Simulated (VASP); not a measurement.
# WF3 (I4/mmm) in VASP: a series of runs, part 2 of 2

VASP 6.6.1. The steps go on from the part before.

### Step 3. Single point, PBE, collinear spin

This run uses another cell than the first one, of 10.28 Å³/atom.

The input, INCAR:

```
SYSTEM = WF3
ALGO = Normal ; EDIFF = 1E-6
ENCUT = 520 ; GGA = PE
ISIF = 2 ; ISMEAR = 0
ISPIN = 2 ; LASPH = .TRUE.
LCHARG = .FALSE. ; LMAXMIX = 4
LORBIT = 11 ; LREAL = .FALSE.
LWAVE = .FALSE. ; MAGMOM = 2.2 0.05 0.05 0.09
NBANDS = 30 ; NELM = 150
PREC = Accurate ; SIGMA = 0.1
```

The input, KPOINTS:

```
k-points
0
G
  6 6 6
  0 0 0
```

The input, POSCAR:

```
WF3
1.0
   -1.7728009361      1.7728009361      3.2706691264
    1.7728009361     -1.7728009361      3.2706691264
    1.7728009361      1.7728009361     -3.2706691264
W F
1 3
Direct
    0.0000000000      0.0000000000      0.0000000000
    0.7500000000      0.2500000000      0.5000000000
    0.2500000000      0.7500000000      0.5000000000
    0.5000000000      0.5000000000      0.0000000000
```

Potentials or basis: VASP PAW PBE potentials, release 64 (W_sv, F).

Command:

```console
$ cat potpaw_PBE.64/W_sv/POTCAR potpaw_PBE.64/F/POTCAR > POTCAR
$ mpirun -np 1 vasp_std > vasp.out
```

OUTCAR:

```text
SYSTEM = WF3
   EDIFF = 1E-6
   ENCUT = 520
   GGA = PE
   ISIF = 2
   ISMEAR = 0
   ISPIN = 2
   LASPH = .TRUE.
   LORBIT = 11
   LREAL = .FALSE.
   NELM = 150
   PREC = Accurate

 ion  position               nearest neighbor table
   1  0.000  0.000  0.000-   2 2.41   3 2.41   2 2.41   3 2.41   2 2.41   3 2.41   2 2.41   3 2.41
                             4 2.51   4 2.51   4 2.51   4 2.51
   2  0.750  0.250  0.500-   1 2.41   1 2.41   1 2.41   1 2.41
   3  0.250  0.750  0.500-   1 2.41   1 2.41   1 2.41   1 2.41
   4  0.500  0.500  0.000-   1 2.51   1 2.51   1 2.51   1 2.51

  LATTYP: Found a body centered tetragonal cell.
 ALAT       =     3.5456018722
 C/A-ratio  =     1.8449161774

  Lattice vectors:

 A1 = (  -1.7728009361,   1.7728009361,   3.2706691264)
 A2 = (   1.7728009361,  -1.7728009361,   3.2706691264)
 A3 = (   1.7728009361,   1.7728009361,  -3.2706691264)

Analysis of symmetry for initial positions (statically):
=====================================================================
 Subroutine PRICEL returns:
 Original cell was already a primitive cell.

 Routine SETGRP: Setting up the symmetry group for a
 body centered tetragonal supercell.

 Subroutine GETGRP returns: Found 16 space group operations
 (whereof 16 operations were pure point group operations)
 out of a pool of 16 trial point group operations.

The static configuration has the point symmetry D_4h.

Analysis of symmetry for dynamics (positions and initial velocities):
=====================================================================
 Subroutine PRICEL returns:
 Original cell was already a primitive cell.

 Routine SETGRP: Setting up the symmetry group for a
 body centered tetragonal supercell.

 Subroutine GETGRP returns: Found 16 space group operations
 (whereof 16 operations were pure point group operations)
 out of a pool of 16 trial point group operations.

The dynamic configuration has the point symmetry D_4h.

Analysis of structural, dynamic, and magnetic symmetry:
=====================================================================
 Subroutine PRICEL returns:
 Original cell was already a primitive cell.

 Routine SETGRP: Setting up the symmetry group for a
 body centered tetragonal supercell.

 Subroutine GETGRP returns: Found 16 space group operations
 (whereof 16 operations were pure point group operations)
 out of a pool of 16 trial point group operations.

The overall configuration has the point symmetry D_4h.

 Subroutine INISYM returns: Found 16 space group operations
 (whereof 16 operations are pure point group operations),
 and found     1 'primitive' translations

----------------------------------------------------------------------------------------

                                     Primitive cell

  volume of cell :      41.1165

  direct lattice vectors                    reciprocal lattice vectors
    -1.772800936  1.772800936  3.270669126     0.000000000  0.282039562  0.152873917
     1.772800936 -1.772800936  3.270669126     0.282039562  0.000000000  0.152873917
     1.772800936  1.772800936 -3.270669126     0.282039562  0.282039562  0.000000000

  length of vectors
     4.121034197  4.121034197  4.121034197     0.320806404  0.320806404  0.398864174

  position of ions in fractional coordinates (direct lattice)
     0.000000000  0.000000000  0.000000000
     0.750000000  0.250000000  0.500000000
[... 82 lines left out ...]
   LREAL  =      F    real-space projection
   EDIFFG = 0.1E-04   stopping-criterion for IOM
   NSW    =      0    number of steps for IOM
   IBRION =     -1    ionic relax: 0-MD 1-quasi-New 2-CG
   NFREE  =      0    steps in history (QN), initial steepest desc. (CG)
   ISIF   =      2    stress and relaxation
   ISYM   =      2    0-nonsym 1-usesym 2-fastsym
   POTIM  = 0.5000    time-step for ionic-motion
   TEBEG  =    0.0;   TEEND  =   0.0 temperature during run
   PSTRESS=    0.0 pullay stress
   NELECT =      35.0000    total number of electrons
   NUPDOWN=      -1.0000    fix difference up-down
   EMIN   =  10.00;   EMAX   =-10.00  energy-range for DOS
   EFERMI =   0.00;   METHOD = LEGACY
   ISMEAR =     0;   SIGMA  =   0.10  broadening in eV -4-tet -1-fermi 0-gaus
   EFERMI_NEDOS =   21; number of points for ismear=-14 and -15
   IALGO  =     38    algorithm
   IMIX   =      4    mixing-type and parameters
     AMIX     =   0.40;   BMIX     =  1.00
     AMIX_MAG =   1.60;   BMIX_MAG =  1.00
  volume/ion in A,a.u.               =      10.28        69.37
  Fermi-wavevector in a.u.,A,eV,Ry     =   1.551525  2.931956 32.752333  2.407229
  Thomas-Fermi vector in A             =   2.656032
   LORBIT       =     11    0 simple, 1 ext, 2 COOP (PROOUT), +10 PAW based schemes
   GGA     = PE    functional components
   LHFCALC =     F    Hartree Fock is set to
   AEXX    =    0.0000 exact exchange contribution
   IVDW    =     0    specifies the selected vdW correction
   LEPSILON=     F    determine dielectric tensor
   LRPA    =     F    only Hartree local field effects (RPA)
 spin polarized calculation
 Gauss-broadening in eV      SIGMA  =   0.10
  energy-cutoff  :      520.00
  volume of cell :       41.12
 maximum number of plane-waves:      1128
 NGX is ok and might be reduce to    32

 number of electron      34.9999988 magnetization       2.9790047

 Free energy of the ion-electron system (eV)
  ---------------------------------------------------
  ext. energy  EPLUGINS =         0.00000000
  ---------------------------------------------------
  free energy    TOTEN  =       -22.02899677 eV

  energy without entropy =      -22.01585446  energy(sigma->0) =      -22.02242562

 E-fermi :   7.0665     XC(G=0): -12.0209

 val. band max:        7.0654254399   @ k =   0.5000   0.5000   0.0000
 cond. band min:       7.0687235531   @ k =   0.3333   0.3333   0.1667
 fundamental gap:      0.0032981132
 Fermi energy:         7.0664774744

 spin component 1

 k-point     1 :       0.0000    0.0000    0.0000
  band No.  band energies     occupation
      1     -69.3373      1.00000
      2     -33.6792      1.00000
      3     -33.6023      1.00000
      4     -33.6023      1.00000
      5     -19.0331      1.00000
      6     -17.3784      1.00000
[... 757 lines left out ...]
     28      24.6084      0.00000
     29      25.5469      0.00000

 [... further k-points ...]

 spin component 2

 k-point     1 :       0.0000    0.0000    0.0000
  band No.  band energies     occupation
      1     -68.0716      1.00000
      2     -32.0247      1.00000
      3     -31.8876      1.00000
      4     -31.8876      1.00000
      5     -18.9522      1.00000
      6     -17.3434      1.00000
[... 757 lines left out ...]
     28      25.2701      0.00000
     29      26.2488      0.00000

 [... further k-points ...]

 [bands above 29 left out]

------------------------ aborting loop because EDIFF is reached ----------------------------------------

  FORCE on cell =-STRESS in cart. coord.  units (eV):
  Direction    XX          YY          ZZ          XY          YZ          ZX
  --------------------------------------------------------------------------------------
  -------------------------------------------------------------------------------------
  Total        0.0359016      0.0359016      0.0494155      0.0000000     -0.0000000      0.0000000
  in kB        1.3989665      1.3989665      1.9255603      0.0000000     -0.0000000      0.0000000
  external PRESSURE =       1.5744977 kB  Pullay stress =       0.0000000 kB

 VOLUME and BASIS-vectors are now :
 -----------------------------------------------------------------------------
  energy-cutoff  :      520.00
  volume of cell :       41.12
      direct lattice vectors                 reciprocal lattice vectors
    -1.772800936  1.772800936  3.270669126     0.000000000  0.282039562  0.152873917
     1.772800936 -1.772800936  3.270669126     0.282039562  0.000000000  0.152873917
     1.772800936  1.772800936 -3.270669126     0.282039562  0.282039562  0.000000000

 POSITION                                       TOTAL-FORCE (eV/Angst)
 -----------------------------------------------------------------------------------
      0.00000      0.00000      0.00000         0.000000      0.000000     -0.000000
     -0.00000      1.77280      1.63533         0.000000     -0.000000      0.000000
      1.77280     -0.00000      1.63533        -0.000000      0.000000     -0.000000
      0.00000      0.00000      3.27067         0.000000      0.000000     -0.000000
 -----------------------------------------------------------------------------------
    total drift:                               -0.000000     -0.000000     -0.000000

  FREE ENERGIE OF THE ION-ELECTRON SYSTEM (eV)
  ---------------------------------------------------
  free  energy   TOTEN  =       -22.0289967690 eV

  energy  without entropy=      -22.0158544637  energy(sigma->0) =      -22.02242562

 total charge

# of ion       s       p       d       tot
------------------------------------------
    1        2.152   6.081   3.102  11.335
    2        1.751   4.313   0.000   6.065
    3        1.751   4.313   0.000   6.065
    4        1.750   4.327   0.000   6.076
--------------------------------------------------
tot          7.405  19.034   3.102  29.541

 magnetization (x)

# of ion       s       p       d       tot
------------------------------------------
    1        0.029   0.018   2.459   2.506
    2        0.010   0.004   0.000   0.015
    3        0.010   0.004   0.000   0.015
    4        0.011   0.044   0.000   0.054
--------------------------------------------------
tot          0.061   0.070   2.459   2.590
```

stdout:

```text
POSCAR found type information on POSCAR W F
 POSCAR found :  2 types and       4 ions
 scaLAPACK will be used
 LDA part: xc-table for (Slater+PW92), standard interpolation
 POSCAR, INCAR and KPOINTS ok, starting setup
 FFT: planning ... GRIDC
 FFT: planning ... GRID_SOFT
 FFT: planning ... GRID
 WAVECAR not read
 entering main loop
```

Run time: 30 s. Hardware: 1 thread of Intel Xeon 6975P-C (Granite Rapids), shared host; peak memory 0.23 GiB.

Results:

```
Free energy                                           : -22.0290 eV
Pressure                                              : 0.2 GPa
Band gap on the k mesh                                : zero (filled and empty bands overlap)
Net moment                                            : 2.98 μB per cell
Site moments                                          : W +2.51; F +0.01, +0.05 (each value once) μB
Valence electrons inside the program's atomic spheres : W 11.34; F 6.07, 6.08 (each value once)
```

Caveat: spin-orbit coupling is left out, which moves the levels of the heavy elements.

### Step 4. Single point, PBE, collinear spin

The input, INCAR:

```
SYSTEM = WF3
PREC = Accurate
ENCUT = 520
EDIFF = 1E-6
ISMEAR = 0
SIGMA = 0.1
LREAL = .False.
LASPH = .True.
NELM = 150
ALGO = Normal
ISIF = 2
LWAVE = .False.
LCHARG = .False.
ISPIN = 2
MAGMOM = 2.32 0.03 0.03 0.08
LORBIT = 11
LMAXMIX = 4
GGA = PE
NBANDS = 30
```

The input, KPOINTS:

```
Automatic mesh
0
Gamma
  6 6 6
  0 0 0
```

The input, POSCAR:

```
WF3
1.0
   -1.7874874500      1.7874874500      3.4971557100
    1.7874874500     -1.7874874500      3.4971557100
    1.7874874500      1.7874874500     -3.4971557100
W F
1 3
Direct
    0.0000000000      0.0000000000      0.0000000000
    0.7500000000      0.2500000000      0.5000000000
    0.2500000000      0.7500000000      0.5000000000
    0.5000000000      0.5000000000      0.0000000000
```

Command:

```console
$ cat potpaw_PBE.64/W_sv/POTCAR potpaw_PBE.64/F/POTCAR > POTCAR
$ mpirun -np 1 vasp_std > vasp.out
```

It took 33 s on 1 thread of Intel Xeon 6975P-C (Granite Rapids), shared host; peak memory 0.24 GiB.

It converged, with:

- Free energy: -21.8685 eV
- Pressure: -11.3 GPa
- Band gap on the k mesh: zero (filled and empty bands overlap)
- Net moment: 2.99 μB per cell
- Site moments: W +2.52; F +0.01, +0.04 (each value once) μB
- Valence electrons inside the program's atomic spheres: W 11.26; F 6.04, 6.05 (each value once)

Stress tensor (GPa, compression positive):
```
 -8.99   0.00   0.00
  0.00  -8.99   0.00
  0.00   0.00 -16.03
```

Levels at points of the mesh, in eV from the Fermi level:
Spin up:
```tsv
k point	band 16	band 17	band 18	band 19	band 20	band 21	band 22	band 23
(0.00, 0.00, 0.00)	-3.60	-2.16	-1.00	-0.36	0.00	0.67	0.67	10.43
(0.50, 0.00, 0.00)	-3.70	-0.89	-0.28	0.20	0.50	0.81	4.22	6.70
(0.50, 0.50, 0.00)	-3.79	-1.13	-0.93	-0.45	-0.02	0.76	3.93	7.94
(0.50, 0.50, 0.50)	-4.53	-2.67	-1.82	-0.89	-0.35	-0.35	3.05	7.51
```
Spin down:
```tsv
k point	band 13	band 14	band 15	band 16	band 17	band 18	band 19	band 20
(0.00, 0.00, 0.00)	-5.44	-3.92	-3.92	-3.53	0.18	1.04	1.52	1.54
(0.50, 0.00, 0.00)	-5.24	-4.88	-4.80	-3.57	1.16	1.80	1.98	2.27
(0.50, 0.50, 0.00)	-3.96	-3.91	-3.82	-3.71	0.79	0.90	2.01	2.29
(0.50, 0.50, 0.50)	-4.48	-4.48	-4.35	-4.35	-0.32	0.60	1.18	1.29
```

Caveat: the stress differs along the axes, from -16 to -9 GPa; spin-orbit coupling is left out, which moves the levels of the heavy elements.

### Step 5. Relaxation of cell and atoms, PBE, collinear spin

The input, INCAR:

```
SYSTEM = WF3
ALGO     = Normal         ! electronic algorithm
EDIFF    = 1E-7           ! SCF threshold, eV
EDIFFG   = -0.04          ! ionic threshold
ENCUT    = 600            ! plane-wave cutoff, eV
GGA      = PE             ! functional
IBRION   = 2              ! ionic algorithm
ISIF     = 3              ! what is computed and relaxed
ISMEAR   = 0              ! smearing method
ISPIN    = 2              ! spin polarisation
LASPH    = .TRUE.         ! aspherical terms in the spheres
LCHARG   = .FALSE.        ! write CHGCAR
LMAXMIX  = 4              ! l up to which the mixer works
LORBIT   = 11             ! projections on sites
LREAL    = .FALSE.        ! projectors in reciprocal space
LWAVE    = .FALSE.        ! write WAVECAR
MAGMOM   = 2.2 0.05 0.05 0.09 ! initial moments
NELM     = 150            ! most SCF steps
NSW      = 90             ! ionic steps
PREC     = Accurate       ! precision mode
SIGMA    = 0.1            ! smearing width, eV
```

The input, KPOINTS:

```
k-points
0
G
  6 6 6
  0 0 0
```

POSCAR is that of step 4.

Command:

```console
$ cat potpaw_PBE.64/W_sv/POTCAR potpaw_PBE.64/F/POTCAR > POTCAR
$ mpirun -np 1 vasp_std > vasp.out
```

Wall time 2.5 min (1 thread of Intel Xeon 6975P-C (Granite Rapids), shared host); peak memory 0.29 GiB.

The run converged. Its results:

* Free energy: -22.0479 eV
* Relaxed volume: 10.25 Å³/atom
* Relaxed cell: a = 4.133 Å, b = 4.133 Å, c = 4.133 Å, α = 129.48°, β = 129.48°, γ = 74.24°
* Space group after relaxing (to 0.1 Å): I4/mmm (No. 139)
* Energy gained by relaxing: 43.7 meV/atom
* Ionic steps: 5
* Pressure after relaxing: 0.1 GPa
* Net moment: 2.95 μB per cell
* Site moments: W +2.48; F +0.02, +0.05 (each value once) μB
* Valence electrons inside the program's atomic spheres: W 11.34; F 6.06, 6.08 (each value once)

Stress tensor (GPa, compression positive):
```
 0.39  0.00  0.00
 0.00  0.39  0.00
 0.00  0.00 -0.42
```

The path:
```csv
step,energy change (eV),largest force (eV/Å),pressure (GPa),volume (Å³)
1,0.0000,0.0000,-11.43,44.70
2,-0.1508,0.0000,5.05,39.73
3,-0.1660,0.0000,0.49,40.77
4,-0.1710,0.0000,0.24,40.87
5,-0.1750,0.0000,0.12,41.00
```

Final structure:
```
CELL_PARAMETERS angstrom
-1.76369 1.76369 3.29551
1.76369 -1.76369 3.29551
1.76369 1.76369 -3.29551
ATOMIC_POSITIONS crystal
W 0.00000 0.00000 0.00000
F 0.75000 0.25000 0.50000
F 0.25000 0.75000 0.50000
F 0.50000 0.50000 0.00000
```

Levels at points of the mesh, in eV from the Fermi level:
Spin up:
| k point | band 17 | band 18 | band 19 | band 20 | band 21 | band 22 |
| --- | --- | --- | --- | --- | --- | --- |
| (0.00, 0.00, 0.00) | -2.41 | -1.24 | -0.10 | 0.24 | 0.87 | 0.87 |
| (0.50, 0.00, 0.00) | -0.90 | -0.43 | 0.27 | 0.63 | 0.80 | 4.63 |
| (0.50, 0.50, 0.00) | -1.26 | -0.95 | -0.60 | 0.02 | 0.83 | 4.36 |
| (0.50, 0.50, 0.50) | -2.74 | -1.99 | -1.06 | -0.36 | -0.36 | 3.46 |
Spin down:
```
           k point  band 12  band 13  band 14  band 15  band 16  band 17  band 18  band 19  band 20  band 21
(0.00, 0.00, 0.00)    -6.07    -6.07    -4.63    -4.63    -4.00    -0.05     0.79     1.70     1.71     2.41
(0.50, 0.00, 0.00)    -6.38    -6.22    -5.46    -5.22    -4.01     1.07     1.83     1.86     2.33     2.55
(0.50, 0.50, 0.00)    -5.96    -4.91    -4.72    -4.27    -4.06     0.73     0.77     1.84     2.34     2.36
(0.50, 0.50, 0.50)    -5.32    -5.32    -4.94    -4.85    -4.85    -0.50     0.42     1.02     1.23     1.23
```

Caveat: spin-orbit coupling is left out, which moves the levels of the heavy elements.

### Step 6. Summary

| task | spin | cell | cutoff (eV) | gap on the mesh (eV) | pressure (GPa) | moment (μB) |
| --- | --- | --- | --- | --- | --- | --- |
| single point | off | a = 4.315 Å, angles 131.1, 131.1, 71.7°, 4 atoms | 520 | none | -17.9 | - |
| single point | collinear | a = 4.121 Å, angles 129.0, 129.0, 74.9°, 4 atoms | 520 | none | 0.2 | 2.98 |
| single point | collinear | a = 4.315 Å, angles 131.1, 131.1, 71.7°, 4 atoms | 520 | none | -11.3 | 2.99 |
| relaxation of cell and atoms | collinear | relaxed from a = 4.315 Å, angles 131.1, 131.1, 71.7°, 4 atoms | 600 | none | 0.1 | 2.95 |

Alike in all rows: level PBE; potentials or basis VASP PAW PBE potentials, release 64 (W_sv, F); k mesh 6 × 6 × 6; smearing gaussian 0.1 eV.

Caveats: spin-orbit coupling is left out, which moves the levels of the heavy elements; the cell stands under tension (at least some runs); an odd number of electrons without spin polarisation forces a metal (at least some runs); a magnetic or distorted state may lie lower (at least some runs); the stress differs along the axes, from -16 to -9 GPa (at least some runs).

Total energies depend on the potentials used, so only differences within one code and one set of settings carry meaning.

The gap in the log of VASP goes by the Fermi energy; the results here count the filled bands.